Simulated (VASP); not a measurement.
BeCd2O3:

```
CELL_PARAMETERS angstrom
1.92500 -5.60874 0.00000
1.92500 5.60874 0.00000
0.00000 0.00000 3.43395
ATOMIC_POSITIONS crystal
Be 0.00000 0.00000 0.50000
Cd 0.66522 0.33478 0.00000
Cd 0.33478 0.66522 0.00000
O 0.17026 0.82974 0.00000
O 0.82974 0.17026 0.00000
O 0.50000 0.50000 0.00000
```

| Item | Value |
| --- | --- |
| Program | VASP 6.6.1 |
| Task | relaxation of cell and atoms |
| Functional | PBEsol |
| Potentials or basis | VASP PAW PBE potentials, release 64 (Be, Cd, O) |
| Cutoff | 600 eV |
| k mesh | 6 × 6 × 6 |
| Occupations | fermi-dirac, width 0.03 eV |
| Spin | no spin polarisation |

At the start: pressure 61.0 GPa; volume 12.36 Å³/atom.

Problem. How do energy, volume and symmetry change on relaxing?

Solution. Over 29 steps the energy falls by 1399.7 meV/atom and the volume is 12.44 Å³/atom (+0.6 %); space group Cmmm (No. 65, to 0.1 Å) before and after.

The path:
```csv
step,energy change (eV),largest force (eV/Å),pressure (GPa),volume (Å³)
1,0.0000,6.7624,60.98,74.15
2,0.3897,1.1858,-24.48,131.61
3,-5.1180,1.4643,-9.55,95.94
4,-5.1877,1.6557,-7.35,94.14
5,-5.2139,1.8586,-4.55,92.16
6,-5.7927,0.7943,-7.59,88.15
7,-6.0320,0.8624,-9.27,84.51
8,-6.4336,1.3252,-1.76,76.68
9,-6.5091,1.6457,4.42,72.40
10,-6.8719,1.5833,6.80,69.75
11,-6.3785,5.9742,35.96,61.51
12,-7.0075,1.5704,11.15,67.57
13,-7.0227,2.9961,19.34,64.80
14,-7.0579,2.2178,15.55,65.92
15,-7.2917,2.3353,13.80,66.31
16,-7.6499,2.6468,12.05,67.35
17,-7.9235,1.5286,5.77,69.35
18,-8.0941,0.3272,-4.39,73.98
19,-8.1016,0.2324,-3.14,73.27
20,-8.2155,0.2058,-2.24,73.37
21,-8.3158,0.3126,0.37,73.47
22,-8.3169,0.3526,0.75,73.48
23,-8.3544,0.0874,0.88,73.78
24,-8.3772,0.5419,1.40,74.27
25,-8.3950,0.1350,-0.88,75.23
26,-8.3952,0.1696,-0.68,75.14
27,-8.3977,0.0902,-0.18,74.81
28,-8.3980,0.0905,0.09,74.64
29,-8.3983,0.0089,0.04,74.63
```

Final structure:
```xyz
6
Lattice="2.6007 -5.1572 0.0000 2.6007 5.1572 0.0000 0.0000 0.0000 2.7820" Properties=species:S:1:pos:R:3 pbc="T T T"
Be    0.0000    0.0000    1.3910
Cd    2.6007   -1.9427    2.7820
Cd    2.6007    1.9427    0.0000
O     2.6007    4.0075    0.0000
O     2.6007   -4.0075    0.0000
O     2.6007    0.0000    2.7820
```

Caveat: a cell axis changed by over 15 % at a fixed basis, so the end point is rough; the PAW data sets were made with another functional, which shifts forces and pressure a little.

Timing: the PBEsol cell relaxation behind this (6 atoms in its input) needed 69 min (wall time) on one MPI rank of virtual AMD Turin. The command was `mpirun -np 1 vasp_std > vasp.out`. The host was shared, so the time is rough.
